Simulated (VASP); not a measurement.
Write the native input for VASP 6.6.1 that does the following.

```yaml
Task: electric field gradients
Functional: LDA
Potentials_or_basis: VASP PAW LDA potentials, release 64 (Ir)
Cutoff: 400 eV
k_mesh: 8 × 8 × 8
Occupations: fermi-dirac, width 0.05 eV
Spin: no spin polarisation
Dipole_correction: no
Further_INCAR_settings: ALGO = Normal; EDIFF = 1e-08; NBANDS = 46
```

The structure of Ir lies in POSCAR:

```
Ir
1.0
    0.0000000000      3.8312000000      3.8312000000
    3.8312000000      0.0000000000      3.8312000000
    3.8312000000      3.8312000000      0.0000000000
Ir
8
Direct
    0.0000000000      0.0000000000      0.0000000000
    0.0000000000      0.0000000000      0.5000000000
    0.0000000000      0.5000000000      0.0000000000
    0.0000000000      0.5000000000      0.5000000000
    0.5000000000      0.0000000000      0.0000000000
    0.5000000000      0.0000000000      0.5000000000
    0.5000000000      0.5000000000      0.0000000000
    0.5000000000      0.5000000000      0.5000000000
```

The input as run:

INCAR

```
PREC = Accurate
ENCUT = 400
EDIFF = 1E-8
ISMEAR = -1
SIGMA = 0.05
LREAL = F
LASPH = T
NELM = 120
ALGO = Normal
ISIF = 2
LWAVE = F
LCHARG = F
GGA = CA
LEFG = T
NBANDS = 46
GGA_COMPAT = F
```

KPOINTS

```
Automatic mesh
0
Gamma
  8 8 8
```

Potentials or basis: VASP PAW LDA potentials, release 64 (Ir).

Launch:

```bash
$ cat potpaw_LDA.64/Ir/POTCAR > POTCAR
$ mpirun -np 1 vasp_std > vasp.out
```

It gave:

```
Pressure                                : -3.4 GPa
Band gap on the k mesh                  : zero (bands 36 and 37 overlap by 2.32 eV)
Largest electric field gradient by atom : under 0.05 V/Å² on every atom
```

Caveat: the cell stands under tension; spin-orbit coupling is left out, which moves the levels of the heavy elements.

It took 2.8 min on 1 thread of Intel(R) Xeon(R) Processor (Emerald Rapids), with other jobs on the host, peak memory 0.21 GiB.
